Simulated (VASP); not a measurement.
**HfO2: relaxation of cell and atoms with PBE**

The system is HfO2.

```
CELL_PARAMETERS angstrom
3.61685 0.00000 0.00000
1.80843 3.13228 0.00000
1.80843 1.04409 2.95315
ATOMIC_POSITIONS crystal
Hf 0.00000 0.00000 0.00000
O 0.25000 0.25000 0.25000
O 0.75000 0.75000 0.75000
```

* Program: VASP 6.6.1
* Task: relaxation of cell and atoms
* Functional: PBE
* Potentials or basis: VASP PAW PBE potentials, release 64 (Hf_pv, O)
* Cutoff: 600 eV
* k mesh: 6 × 6 × 6
* Occupations: gaussian, width 0.02 eV
* Spin: no spin polarisation
* Dipole correction: no
* Further INCAR settings: ALGO = Normal; EDIFF = 1e-07; IBRION = 2; EDIFFG = -0.01; NSW = 60; ISIF = 3

```yaml
Relaxed_volume: 10.87 Å³/atom
Relaxed_cell: a = 3.586 Å, b = 3.586 Å, c = 3.586 Å, α = 60.00°, β = 60.00°, γ = 60.00°
Space_group_after_relaxing_to_0.1_Å: Fm-3m (No. 225)
Energy_gained_by_relaxing: 5.7 meV/atom
Ionic_steps: 3
Pressure_after_relaxing: 0.0 GPa
Band_gap_on_the_k_mesh: 3.80 eV
```

Step by step:
| step | energy change (eV) | largest force (eV/Å) | pressure (GPa) | volume (Å³) |
| --- | --- | --- | --- | --- |
| 1 | 0.0000 | 0.0000 | -6.24 | 33.46 |
| 2 | 0.0194 | 0.0000 | 10.19 | 31.40 |
| 3 | -0.0172 | 0.0000 | -0.05 | 32.60 |

Final structure:
```
CELL_PARAMETERS angstrom
3.58567 0.00000 0.00000
1.79284 3.10528 0.00000
1.79284 1.03509 2.92769
ATOMIC_POSITIONS crystal
Hf 0.00000 0.00000 0.00000
O 0.25000 0.25000 0.25000
O 0.75000 0.75000 0.75000
```

Levels at points of the mesh, in eV from the valence-band top:
| k point | band 8 | band 9 | band 10 | band 11 | band 12 | band 13 | band 14 | band 15 |
| --- | --- | --- | --- | --- | --- | --- | --- | --- |
| (0.00, 0.00, 0.00) | -5.34 | -0.61 | -0.61 | -0.61 | 3.88 | 3.88 | 5.83 | 10.42 |
| (0.50, 0.00, 0.00) | -3.04 | -2.73 | -1.83 | -1.83 | 4.61 | 4.61 | 6.98 | 9.07 |
| (0.50, 0.50, 0.00) | -3.46 | -1.53 | -1.53 | 0.00 | 3.80 | 5.50 | 6.63 | 8.16 |

Run time: 19 s on 1 thread of Intel(R) Xeon(R) 6975P-C (Granite Rapids), with other jobs on the host, peak memory 0.17 GiB.

Caveat: spin-orbit coupling is left out, which moves the levels of the heavy elements. As with any semilocal functional, this PBE gap is likely too small.
